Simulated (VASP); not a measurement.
Crystal: SnO.

```
Sn O
1.0
     3.79860    0.00000    0.00000
     0.00000    3.79860    0.00000
     0.00000    0.00000    4.84080
Sn O
2 2
Cartesian
  1.8993 0.0000 1.1468
  0.0000 1.8993 3.6940
  0.0000 0.0000 0.0000
  1.8993 1.8993 0.0000
```

```yaml
Program: VASP 6.6.1
Task: relaxation of shape and atoms at fixed volume
Functional: PBE
Dispersion: D3(BJ)
Potentials_or_basis: VASP PAW PBE potentials, release 64 (Sn_d, O)
Cutoff: 600 eV
k_mesh: 10 × 10 × 8
Occupations: gaussian, width 0.05 eV
Spin: no spin polarisation
```

At the start: pressure 2.8 GPa; volume 17.46 Å³/atom.

**Question.** How do energy, volume and symmetry change on relaxing?

**Answer.** Over 5 steps the energy falls by 6.9 meV/atom; space group P4/nmm (No. 129, to 0.1 Å) before and after.

The path:
| step | energy change (eV) | largest force (eV/Å) | pressure (GPa) | volume (Å³) |
| --- | --- | --- | --- | --- |
| 1 | 0.0000 | 0.6014 | 2.84 | 69.85 |
| 2 | -0.0217 | 0.0697 | 0.87 | 69.85 |
| 3 | -0.0225 | 0.0515 | 0.44 | 69.85 |
| 4 | -0.0261 | 0.0213 | 0.27 | 69.85 |
| 5 | -0.0278 | 0.0090 | 0.03 | 69.85 |

Final structure:
```
Sn O
1.0
     3.83561    0.00000    0.00000
     0.00000    3.83561    0.00000
     0.00000    0.00000    4.74784
Sn O
2 2
Cartesian
  1.9178 0.0000 1.1622
  0.0000 1.9178 3.5856
  0.0000 0.0000 4.7478
  1.9178 1.9178 0.0000
```

Time and hardware: the PBE+D3(BJ) cell relaxation behind this (4 atoms in its input) took 3.9 min of wall time on one MPI rank of Intel Xeon 6975P-C (Granite Rapids). The command was `mpirun -np 1 vasp_std > vasp.out`. The host was shared with other jobs.
